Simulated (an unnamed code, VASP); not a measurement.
## AlAu: VASP beside the unnamed code

```
CELL_PARAMETERS angstrom
3.22394 0.00000 0.00000
0.00000 3.22394 0.00000
0.00000 0.00000 3.22394
ATOMIC_POSITIONS crystal
Al 0.91000 0.91000 0.91000
Au 0.59000 0.59000 0.59000
```

Change from the starting cell: shortest bond scaled by 0.64, PAW files.

Alike in both runs: task electric field gradients; functional r2SCAN; k mesh 9 × 9 × 9; occupations fermi-dirac, width 0.05 eV; no spin polarisation.

|  | VASP | unnamed code |
| --- | --- | --- |
| version | VASP 6.6.1 | unnamed code |
| potentials or method | VASP PAW PBE potentials, release 64 (Al, Au_sv_GW) | PAW with the unnamed code's default frozen-core files, scalar-relativistic |
| plane-wave cutoff (eV) | 440 | 500 |
| valence electrons in the cell | 22 | 22 |

VASP gave:

| Property | Result |
| --- | --- |
| rms of the force components (eV/Å) | 11.567 |
| size of Vzz on the site where it differs most (V/Å²) | 64.4 |

Question: What did the unnamed code give for the same quantities?

Answer: rms of the force components (eV/Å): 11.510; size of Vzz on the site where it differs most (V/Å²): 40.6.

VASP's potentials were made for PBE, not for r2SCAN. Atom by atom the forces differ by 0.057 eV/Å (rms over components). With one functional, cell and mesh, what is left measures potentials, basis and numerics.

Spin-orbit coupling is off throughout.

How long it took:

|  | VASP | unnamed code |
| --- | --- | --- |
| wall time | not given | 11 s |
| run on | 1 core | 1 thread |
| processor | AMD EPYC 9R45 (Zen 5) | Arm Neoverse V2 |
| launch command | `mpirun -np 1 vasp_std > vasp.out` | `dft run input.yaml --threads 1 --pin off --max-ram 2048MiB --backend cpu --events-out ev --progress --plain --runs-dir out` |

Each run was timed once on a host shared with other jobs, which can slow it. A run may also have computed things that aren't shown. The unnamed code was a development build.
